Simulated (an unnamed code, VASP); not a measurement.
# Ag3B: VASP beside the unnamed code

```
B Ag
1.0
     0.00000    2.92525    2.92525
     2.92525    0.00000    2.92525
     2.92525    2.92525    0.00000
B Ag
1 3
Cartesian
  0.0000 0.0000 0.0000
  1.4626 1.4626 1.4626
  4.3879 4.3879 4.3879
  2.9252 2.9252 2.9252
```

Alike in both runs: task single point; functional PBEsol; k mesh 12 × 12 × 12; occupations gaussian, width 0.1 eV; no spin polarisation.

|  | VASP | unnamed code |
| --- | --- | --- |
| version | VASP 6.6.1 | unnamed code |
| potentials or method | VASP PAW PBE potentials, release 64 (B, Ag) | scalar-relativistic, plane waves, PAW |
| plane-wave cutoff (eV) | 520 | 420 |
| valence electrons in the cell | 36 | 60 |

```csv
,VASP,unnamed code,unnamed code less VASP
gap on the k mesh at the Fermi level (eV),none,none,-
pressure (GPa),29.3,29.8,+0.52
```

VASP's potentials were made for PBE, not for PBEsol. A gap of «none» marks a metal or a gap that the smearing closes. Both programs put the cell under a high pressure, so it lies far from rest at this level. With one functional, cell and mesh, what is left measures potentials, basis and numerics. VASP's potentials hold 36 valence electrons a cell and the unnamed code's 60, so a difference there can come from the potentials and not from the codes.

Cost of the runs:

|  | VASP | unnamed code |
| --- | --- | --- |
| wall time | not given | 3.6 s |
| run on | 1 core | 1 thread |
| processor | AMD EPYC 7R13 (Zen 3) | not recorded |
| launch command | `mpirun -np 1 vasp_std > vasp.out` | `dft run input.yaml --threads 1 --pin off --max-ram 1331MiB --backend cpu --events-out ev --progress --plain --runs-dir out` |

Each run was timed once on a host shared with other jobs, which can slow it. A time includes anything else that the run computed. The unnamed code was a development build.
